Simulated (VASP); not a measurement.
# C6F in VASP: single point with PBE+D3(BJ)

Aim: the single point of C6F with PBE+D3(BJ).

Program: VASP 6.6.1. These are calculated values, not measurements. Logs are shortened: lines on timing, memory, paths and dates and some standing lists are left out, and cuts for length are marked.

## (1) The cell of the first run

The cell holds a slab with vacuum, 7 atoms: a = 2.465 Å, b = 2.465 Å, c = 25.749 Å, α = 90.00°, β = 90.00°, γ = 60.00°.

## (2) Single point, PBE+D3(BJ), collinear spin

Input file INCAR:

```
SYSTEM = C6F
  PREC = Accurate
  ENCUT = 520
  EDIFF = 1E-7
  ISMEAR = 0
  SIGMA = 0.05
  LREAL = .False.
  LASPH = .True.
  NELM = 150
  ALGO = Normal
  ISIF = 2
  LWAVE = .False.
  LCHARG = .False.
  ISPIN = 2
  MAGMOM = 0 0 0 0 0 0 1
  LORBIT = 11
  LDIPOL = .True.
  IDIPOL = 3
  DIPOL = 0.5 0.5 0.507
  GGA = PE
  IVDW = 12
  NBANDS = 28
```

Input file KPOINTS:

```
Automatic mesh
0
Gamma
  12 12 1
  0 0 0
```

Input file POSCAR:

```
C6F
1.0
    2.4649373947      0.0000000000      0.0000000000
    1.2324826697      2.1346903356      0.0000000000
    0.0000000000      0.0000000000     25.7486608086
C F
6 1
Direct
    0.1656238016      0.1656238016      0.3301142558
    0.4989565373      0.4989565373      0.3301441471
    0.4979139711      0.4979139711      0.4611480831
    0.8312467067      0.8312467067      0.4611779744
    0.8302041406      0.8302041406      0.5921819104
    0.1635368762      0.1635368762      0.5922118017
    0.1635368762      0.1635368762      0.7785530693
```

Potentials or basis: VASP PAW PBE potentials, release 64 (C, F).

The run is started by

```console
> cat potpaw_PBE.64/C/POTCAR potpaw_PBE.64/F/POTCAR > POTCAR
> mpirun -np 1 vasp_std > vasp.out
```

OUTCAR:

```text
SYSTEM = C6F
   PREC = Accurate
   ENCUT = 520
   EDIFF = 1E-7
   ISMEAR = 0
   LREAL = .False.
   LASPH = .True.
   NELM = 150
   ISIF = 2
   ISPIN = 2
   LORBIT = 11
   GGA = PE
   IVDW = 12
 IVDW          = 12

 ion  position               nearest neighbor table
   1  0.166  0.166  0.330-   2 1.42   2 1.42   2 1.42
   2  0.499  0.499  0.330-   1 1.42   1 1.42   1 1.42
   3  0.498  0.498  0.461-   4 1.42   4 1.42   4 1.42
   4  0.831  0.831  0.461-   3 1.42   3 1.42   3 1.42
   5  0.830  0.830  0.592-   6 1.42   6 1.42   6 1.42
   6  0.164  0.164  0.592-   5 1.42   5 1.42   5 1.42
   7  0.164  0.164  0.779-

  LATTYP: Found a hexagonal cell.
 ALAT       =     2.4649373947
 C/A-ratio  =    10.4459694853

  Lattice vectors:

 A1 = (  -1.2324826697,  -2.1346903356,   0.0000000000)
 A2 = (   2.4649373947,   0.0000000000,   0.0000000000)
 A3 = (   0.0000000000,   0.0000000000,  25.7486608086)

Analysis of symmetry for initial positions (statically):
=====================================================================
 Subroutine PRICEL returns:
 Original cell was already a primitive cell.

 Routine SETGRP: Setting up the symmetry group for a
 hexagonal supercell.

 Subroutine GETGRP returns: Found  2 space group operations
 (whereof  2 operations were pure point group operations)
 out of a pool of 24 trial point group operations.

The static configuration has the point symmetry C_1h.

Analysis of symmetry for dynamics (positions and initial velocities):
=====================================================================
 Subroutine PRICEL returns:
 Original cell was already a primitive cell.

 Routine SETGRP: Setting up the symmetry group for a
 hexagonal supercell.

 Subroutine GETGRP returns: Found  2 space group operations
 (whereof  2 operations were pure point group operations)
 out of a pool of 24 trial point group operations.

The dynamic configuration has the point symmetry C_1h.

Analysis of structural, dynamic, and magnetic symmetry:
=====================================================================
 Subroutine PRICEL returns:
 Original cell was already a primitive cell.

 Routine SETGRP: Setting up the symmetry group for a
 hexagonal supercell.

 Subroutine GETGRP returns: Found  2 space group operations
 (whereof  2 operations were pure point group operations)
 out of a pool of 24 trial point group operations.

The overall configuration has the point symmetry C_1h.

 Subroutine INISYM returns: Found  2 space group operations
 (whereof  2 operations are pure point group operations),
 and found     1 'primitive' translations

----------------------------------------------------------------------------------------

                                     Primitive cell

  volume of cell :     135.4863

  direct lattice vectors                    reciprocal lattice vectors
     2.464937395  0.000000000  0.000000000     0.405689817 -0.234228665  0.000000000
     1.232482670  2.134690336  0.000000000     0.000000000  0.468452020  0.000000000
     0.000000000  0.000000000 25.748660809     0.000000000  0.000000000  0.038836971

  length of vectors
     2.464937395  2.464937395 25.748660809     0.468452020  0.468452020  0.038836971

  position of ions in fractional coordinates (direct lattice)
     0.165623802  0.165623802  0.330114256
     0.498956537  0.498956537  0.330144147
     0.497913971  0.497913971  0.461148083
     0.831246707  0.831246707  0.461177974
     0.830204141  0.830204141  0.592181910
     0.163536876  0.163536876  0.592211802
     0.163536876  0.163536876  0.778553069

  ion indices of the primitive-cell ions
   primitive index   ion index
                 1           1
                 2           2
                 3           3
                 4           4
                 5           5
                 6           6
                 7           7

----------------------------------------------------------------------------------------

 KPOINTS: Automatic mesh

Automatic generation of k-mesh.
 Grid dimensions read from file:
 generate k-points for:   12   12    1

 Generating k-lattice:

  Cartesian coordinates                     Fractional coordinates (reciprocal lattice)
     0.033807485 -0.019519055  0.000000000     0.083333333  0.000000000  0.000000000
     0.000000000  0.039037668  0.000000000     0.000000000  0.083333333  0.000000000
     0.000000000  0.000000000  0.038836971     0.000000000  0.000000000  1.000000000

  Length of vectors
     0.039037668  0.039037668  0.038836971

  Shift w.r.t. Gamma in fractional coordinates (k-lattice)
     0.000000000  0.000000000  0.000000000

 Subroutine IBZKPT returns following result:
 ===========================================

 Found     43 irreducible k-points:

 Following reciprocal coordinates:
            Coordinates               Weight
  0.000000  0.000000  0.000000      1.000000
  0.083333  0.000000  0.000000      4.000000
  0.083333  0.083333  0.000000      2.000000
  0.166667  0.000000  0.000000      4.000000
  0.166667  0.166667  0.000000      2.000000
  0.250000  0.000000  0.000000      4.000000
[... 16 lines left out ...]
  0.333333  0.416667  0.000000      4.000000
 -0.083333  0.333333  0.000000      4.000000
 [... further k-points ...]
   k-points           NKPTS =     43   k-points in BZ     NKDIM =     43   number of bands    NBANDS=     28
   number of dos      NEDOS =    301   number of ions     NIONS =      7
   total plane-waves  NPLWV =  62208
   dimension x,y,z NGX =    18 NGY =   18 NGZ =  192
   dimension x,y,z NGXF=    36 NGYF=   36 NGZF=  384
   ions per type =               6   1
   NGX,Y,Z   is equivalent  to a cutoff of  12.14, 12.14, 12.40 a.u.
   NGXF,Y,Z  is equivalent  to a cutoff of  24.28, 24.28, 24.79 a.u.
 SYSTEM =  C6F
   PREC   = accura    normal or accurate (medium, high low for compatibility)
   ISTART =      0    job   : 0-new  1-cont  2-samecut
   ICHARG =      2    charge: 1-file 2-atom 10-const
   ISPIN  =      2    spin polarized calculation?
   LNONCOLLINEAR =      F non collinear calculations
   LSORBIT =      F    spin-orbit coupling
   LASPH  =      T    aspherical Exc in radial PAW
   ENCUT  =  520.0 eV  38.22 Ry    6.18 a.u.   4.58  4.58 47.88*2*pi/ulx,y,z
   NELM   =    150;   NELMIN=  2; NELMDL= -5     # of ELM steps
   EDIFF  = 0.1E-06   stopping-criterion for ELM
   LREAL  =      F    real-space projection
   EDIFFG = 0.1E-05   stopping-criterion for IOM
   NSW    =      0    number of steps for IOM
   IBRION =     -1    ionic relax: 0-MD 1-quasi-New 2-CG
   NFREE  =      0    steps in history (QN), initial steepest desc. (CG)
   ISIF   =      2    stress and relaxation
   ISYM   =      2    0-nonsym 1-usesym 2-fastsym
   POTIM  = 0.5000    time-step for ionic-motion
   TEBEG  =    0.0;   TEEND  =   0.0 temperature during run
   PSTRESS=    0.0 pullay stress
   NELECT =      31.0000    total number of electrons
   NUPDOWN=      -1.0000    fix difference up-down
   EMIN   =  10.00;   EMAX   =-10.00  energy-range for DOS
   EFERMI =   0.00;   METHOD = LEGACY
   ISMEAR =     0;   SIGMA  =   0.05  broadening in eV -4-tet -1-fermi 0-gaus
   EFERMI_NEDOS =   21; number of points for ismear=-14 and -15
   IALGO  =     38    algorithm
   IMIX   =      4    mixing-type and parameters
     AMIX     =   0.40;   BMIX     =  1.00
     AMIX_MAG =   1.60;   BMIX_MAG =  1.00
  volume/ion in A,a.u.               =      19.36       130.62
  Fermi-wavevector in a.u.,A,eV,Ry     =   1.001299  1.892180 13.641185  1.002599
  Thomas-Fermi vector in A             =   2.133711
   LORBIT       =     11    0 simple, 1 ext, 2 COOP (PROOUT), +10 PAW based schemes
   GGA     = PE    functional components
   LHFCALC =     F    Hartree Fock is set to
   AEXX    =    0.0000 exact exchange contribution
   IVDW    =    12    specifies the selected vdW correction
   LEPSILON=     F    determine dielectric tensor
   LRPA    =     F    only Hartree local field effects (RPA)
 spin polarized calculation
 Gauss-broadening in eV      SIGMA  =   0.05
  energy-cutoff  :      520.00
  volume of cell :      135.49
 maximum number of plane-waves:      3696
   NGX =  9   NGY =  9   NGZ = 95

 dipolmoment           0.000000      0.000000     -0.035707 electrons x Angstroem

 number of electron      30.9999991 magnetization       0.9541516

 dipolmoment           0.000000      0.000000      0.174658 electrons x Angstroem

 Free energy of the ion-electron system (eV)
  ---------------------------------------------------
  ext. energy  EPLUGINS =         0.00000000
  ---------------------------------------------------
  free energy    TOTEN  =       -56.57500887 eV

  energy without entropy =      -56.57381905  energy(sigma->0) =      -56.57441396

 E-fermi :  -2.3114     XC(G=0):  -5.4035

 val. band max:       -2.3439406136   @ k =   0.4167  -0.4167   0.0000
 cond. band min:      -2.2895860989   @ k =  -0.3333   0.3333   0.0000
 fundamental gap:      0.0543545147
 Fermi energy:        -2.3114333462

 spin component 1

 k-point     1 :       0.0000    0.0000    0.0000
  band No.  band energies     occupation
      1     -24.0218      1.00000
      2     -21.8376      1.00000
      3     -21.6424      1.00000
      4     -20.8709      1.00000
      5     -10.3513      1.00000
      6      -9.5218      1.00000
[... 19 lines left out ...]
     26       6.7340      0.00000
     27       6.9637      0.00000

 k-point     2 :       0.0833    0.0000    0.0000
  band No.  band energies     occupation
      1     -23.9649      1.00000
      2     -21.6728      1.00000
      3     -21.4786      1.00000
      4     -20.7070      1.00000
      5     -10.1522      1.00000
      6      -9.3270      1.00000
[... 652 lines left out ...]
 k-point    24 :      -0.0833    0.3333    0.0000
  band No.  band energies     occupation
      1     -23.2221      1.00000
      2     -18.4559      1.00000
      3     -18.2795      1.00000
      4     -17.5050      1.00000
      5     -12.9208      1.00000
      6     -12.7671      1.00000
[... 19 lines left out ...]
     26       8.7771      0.00000
     27       9.8867      0.00000

 [... further k-points ...]

 spin component 2

 k-point     1 :       0.0000    0.0000    0.0000
  band No.  band energies     occupation
      1     -22.2848      1.00000
      2     -21.8376      1.00000
      3     -21.6424      1.00000
      4     -20.8709      1.00000
      5     -10.3513      1.00000
      6      -9.5217      1.00000
[... 19 lines left out ...]
     26       6.7604      0.00000
     27       6.9637      0.00000

 k-point     2 :       0.0833    0.0000    0.0000
  band No.  band energies     occupation
      1     -22.2233      1.00000
      2     -21.6728      1.00000
      3     -21.4786      1.00000
      4     -20.7070      1.00000
      5     -10.1521      1.00000
      6      -9.3270      1.00000
[... 652 lines left out ...]
 k-point    24 :      -0.0833    0.3333    0.0000
  band No.  band energies     occupation
      1     -21.4147      1.00000
      2     -18.4559      1.00000
      3     -18.2795      1.00000
      4     -17.5050      1.00000
      5     -12.9208      1.00000
      6     -12.7671      1.00000
[... 19 lines left out ...]
     26       8.7960      0.00000
     27       9.9122      0.00000

 [... further k-points ...]

 [bands above 27 left out]

------------------------ aborting loop because EDIFF is reached ----------------------------------------

 vacuum level on the upper side and lower side of the slab       (xc-potential included)         2.938        -2.945

 Edisp (eV)   -0.81883

 E8    (eV) :    -0.2372

  FORCE on cell =-STRESS in cart. coord.  units (eV):
  Direction    XX          YY          ZZ          XY          YZ          ZX
  --------------------------------------------------------------------------------------
  -------------------------------------------------------------------------------------
  Total      -0.58439    -0.58284    -0.25486    -0.00134     0.00033     0.00057
  in kB      -6.91058    -6.89232    -3.01378    -0.01582     0.00388     0.00672
  external pressure =       -5.61 kB  Pullay stress =        0.00 kB

 VOLUME and BASIS-vectors are now :
 -----------------------------------------------------------------------------
  energy-cutoff  :      520.00
  volume of cell :      135.49
      direct lattice vectors                 reciprocal lattice vectors
     2.464937395  0.000000000  0.000000000     0.405689817 -0.234228665  0.000000000
     1.232482670  2.134690336  0.000000000     0.000000000  0.468452020  0.000000000
     0.000000000  0.000000000 25.748660809     0.000000000  0.000000000  0.038836971

 POSITION                                       TOTAL-FORCE (eV/Angst)
 -----------------------------------------------------------------------------------
      0.61238      0.35356      8.50000         0.000325      0.000188     -0.002048
      1.84485      1.06512      8.50077        -0.000425     -0.000245      0.001043
      1.84100      1.06289     11.87395         0.000411      0.000237     -0.014574
      3.07347      1.77445     11.87472        -0.000822     -0.000474      0.004759
      3.06961      1.77223     15.24789        -0.000013     -0.000007      0.044321
      0.60466      0.34910     15.24866         0.000002      0.000001      0.014142
      0.60466      0.34910     20.04670         0.000521      0.000301     -0.047642
 -----------------------------------------------------------------------------------
    total drift:                               -0.000273     -0.000158     -0.000384

  FREE ENERGIE OF THE ION-ELECTRON SYSTEM (eV)
  ---------------------------------------------------
  free  energy   TOTEN  =       -57.3938380515 eV

  energy  without entropy=      -57.3926482375  energy(sigma->0) =      -57.39324314

 vacuum level on the upper side and lower side of the slab         7.999         1.988

 total charge

# of ion       s       p       d       tot
------------------------------------------
    1        0.863   1.787   0.000   2.651
    2        0.863   1.788   0.000   2.651
    3        0.863   1.788   0.000   2.651
    4        0.864   1.785   0.000   2.649
    5        0.864   1.784   0.000   2.648
    6        0.864   1.785   0.000   2.649
    7        1.764   3.998   0.000   5.762
--------------------------------------------------
tot          6.945  14.715   0.000  21.660

 magnetization (x)

# of ion       s       p       d       tot
------------------------------------------
    1        0.000   0.000   0.000   0.000
    2       -0.000  -0.000   0.000  -0.000
    3       -0.000  -0.000   0.000  -0.000
    4       -0.000  -0.000   0.000  -0.000
    5       -0.000  -0.000   0.000  -0.000
    6       -0.000  -0.000   0.000  -0.000
    7        0.004   0.868   0.000   0.872
--------------------------------------------------
tot          0.004   0.868   0.000   0.872
```

Run time: 7.7 min. Hardware: 1 thread of Intel Xeon Platinum 8488C (Sapphire Rapids), shared host; peak memory 0.44 GiB.

Results:

```
Free energy                                           : -57.3938 eV
Largest force                                         : 0.048 eV/Å
Net moment                                            : 0.95 μB per cell
Site moments                                          : C +0.00, -0.00 (each value once); F +0.87 μB
Valence electrons inside the program's atomic spheres : C 2.65; F 5.76
Dispersion energy per atom                            : -0.117 eV
```

Forces in eV/Å, atoms in the order of the input:
```
C    0.000  0.000 -0.002
C    0.000  0.000  0.001
C    0.000  0.000 -0.015
C   -0.001  0.000  0.005
C    0.000  0.000  0.044
C    0.000  0.000  0.014
F    0.001  0.000 -0.048
```
